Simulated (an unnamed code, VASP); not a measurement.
Bi in VASP and in the unnamed code

The input INCAR:

```
SYSTEM = Bi
ALGO = Fast ; EDIFF = 1E-6
ENCUT = 520 ; GGA = PE
ISIF = 2 ; ISMEAR = 0
IVDW = 12 ; LASPH = .True.
LCHARG = .False. ; LREAL = .False.
LWAVE = .False. ; NBANDS = 14
NELM = 80 ; PREC = Accurate
SIGMA = 0.15
```

KPOINTS

```
k-points
0
Gamma
  18 18 18
  0 0 0
```

File POSCAR:

```
Bi
1.0
   -1.7312780168      1.7312780168      2.7108351187
    1.7312780168     -1.7312780168      2.7108351187
    1.7312780168      1.7312780168     -2.7108351187
Bi
1
Direct
    0.0000000000      0.0000000000      0.0000000000
```

Input for the unnamed code:

```yaml
crystal:
  lattice:
    - [-1.7312780168, 1.7312780168, 2.7108351187]
    - [1.7312780168, -1.7312780168, 2.7108351187]
    - [1.7312780168, 1.7312780168, -2.7108351187]
  atoms:
    - { symbol: Bi, position: [0.0, 0.0, 0.0] }
basis:
  ecutwfc: 420
kpoints:
  mp_grid: { grid: [18, 18, 18] }
hamiltonian:
  xc: pbe
  dispersion: d3bj
scf:
  occupations: { method: gaussian, width: 0.15 }
output:
  forces: true
  stress: true
  eigenvalues: true
```

Alike in both runs: task single point; functional PBE; dispersion D3(BJ); k mesh 18 × 18 × 18; occupations gaussian, width 0.15 eV; no spin polarisation.

```csv
,VASP,unnamed code
version,VASP 6.6.1,unnamed code
potentials or method,"VASP PAW PBE potentials, release 64 (Bi_d)","scalar-relativistic, plane waves, PAW"
plane-wave cutoff (eV),520,420
valence electrons in the cell,15,15
```

|  | VASP | unnamed code | unnamed code less VASP |
| --- | --- | --- | --- |
| gap on the k mesh at the Fermi level (eV) | none | none | - |
| pressure (GPa) | -3.4 | -3.3 | +0.05 |
| traceless stress, the component that is largest in VASP (GPa) | 0.46 | 0.46 | +0.003 |

A gap of «none» marks a metal or a gap that the smearing closes.

Spin-orbit coupling is off throughout.

Time and hardware:

|  | VASP | unnamed code |
| --- | --- | --- |
| wall time | not given | 5 s |
| run on | 1 core | 1 thread |
| processor | AMD EPYC 9R45 (Zen 5) | Intel Xeon 6975P-C (Granite Rapids) |
| launch command | `mpirun -np 1 vasp_std > vasp.out` | `dft run input.yaml --threads 1 --pin off --max-ram 2048MiB --backend cpu --events-out ev --progress --plain --runs-dir out` |

Each run was timed once on a host shared with other jobs, which can slow it. A time includes anything else that the run computed. The unnamed code was a development build. These times show the scale of the cost.
